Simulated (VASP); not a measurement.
Runs of VASP 6.6.1 on NbH2. The structure is that of space group Fm-3m (No. 225), or close to it. The cells are those of the table. 

| task | cell | k mesh | cutoff (eV) | gap on the mesh (eV) | pressure (GPa) |
| --- | --- | --- | --- | --- | --- |
| relaxation of the atoms | atoms relaxed from a = 3.151 Å, angles 60.0°, 3 atoms | 13 × 13 × 13 | 520 | none | 12.6 |
| single point | a = 3.238 Å, angles 60.0°, 3 atoms | 13 × 13 × 13 | 520 | none | -3.9 |
| single point | a = 3.259 Å, angles 60.0°, 3 atoms | 13 × 13 × 13 | 520 | none | -7.1 |
| relaxation of cell and atoms | relaxed from a = 3.227 Å, angles 60.0°, 3 atoms | 12 × 12 × 12 | 600 | none | 0.0 |
| single point | a = 3.216 Å, angles 60.0°, 3 atoms | 13 × 13 × 13 | 520 | none | -0.4 |
| relaxation of the atoms | atoms relaxed from a = 3.259 Å, angles 60.0°, 3 atoms | 13 × 13 × 13 | 520 | none | -7.1 |
| single point | a = 3.216 Å, angles 60.0°, 3 atoms | 12 × 12 × 12 | 520 | none | -0.4 |
| single point | a = 3.173 Å, angles 60.0°, 3 atoms | 13 × 13 × 13 | 520 | none | (a) |

Alike in all rows: level r2SCAN; potentials or basis VASP PAW PBE potentials, release 64 (Nb_sv, H); no spin polarisation; smearing fermi-dirac 0.1 eV.

Problem. Estimate the missing entries.

Solution. (a) 7.8.

Caveats: the PAW data sets were made with another functional, which shifts forces and pressure a little; an odd number of electrons without spin polarisation forces a metal; a magnetic or distorted state may lie lower; the relaxation stopped at its first step, so nothing moved (at least some runs); the cell stands under tension (at least some runs); the cell stands under pressure (at least some runs).

A k mesh can miss the band edges, and the runs leave out spin-orbit coupling on Nb.

A gap of «none» marks levels without a gap at the run's occupations.

Wall-clock times with 3 atoms in the input: r2SCAN single point (5 runs), 32 to 39 s each; r2SCAN relaxation (2 runs), 26 to 56 s each; r2SCAN cell relaxation, 2.2 min. They ran on one MPI rank of Intel Xeon 6975P-C (Granite Rapids) or Intel Xeon Platinum 8259CL (Skylake/Cascade Lake). Launch command: `mpirun -np 1 vasp_std > vasp.out`. This isn't a like-for-like benchmark. The hosts were shared with other jobs, which can slow a run.
